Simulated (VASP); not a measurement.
Set up this calculation in VASP 6.6.1, as the native input.

```
Task                   : single point
Functional             : LDA
Potentials or basis    : VASP PAW LDA potentials, release 64 (Be)
Cutoff                 : 600 eV
k mesh                 : 20 × 20 × 12
Occupations            : fermi-dirac, width 0.05 eV
Spin                   : no spin polarisation
Dipole correction      : no
Further INCAR settings : ALGO = Normal; EDIFF = 1e-06; NBANDS = 9
```

The structure of Be lies in POSCAR:

```
Be
1.0
    2.2307041757      0.0000000000      0.0000000000
   -1.1153520879      1.9318464845      0.0000000000
    0.0000000000      0.0000000000      3.5054661012
Be
2
Direct
    0.3333333333      0.6666666667      0.2500000000
    0.6666666667      0.3333333333      0.7500000000
```

The input as run:

INCAR

```
SYSTEM = Be
PREC = Accurate
ENCUT = 600
EDIFF = 1E-6
ISMEAR = -1
SIGMA = 0.05
LREAL = .FALSE.
LASPH = .TRUE.
NELM = 120
ALGO = Normal
ISIF = 2
LWAVE = .FALSE.
LCHARG = .TRUE.
LELF = .TRUE.
LVHAR = .TRUE.
NBANDS = 9
GGA_COMPAT = .FALSE.
```

KPOINTS

```
regular mesh
0
G
  20 20 12
  0 0 0
```

Potentials or basis: VASP PAW LDA potentials, release 64 (Be).

The run is started by

```console
$ cat potpaw_LDA.64/Be/POTCAR > POTCAR
$ mpirun -np 1 vasp_std > vasp.out
```

Results of the run:

```yaml
Pressure: 0.5 GPa
Band_gap_on_the_k_mesh: zero (bands 2 and 3 overlap by 1.44 eV)
```

Wall time 30 s on 1 thread of Intel Xeon 8481C, on a shared host, peak memory 0.15 GiB.
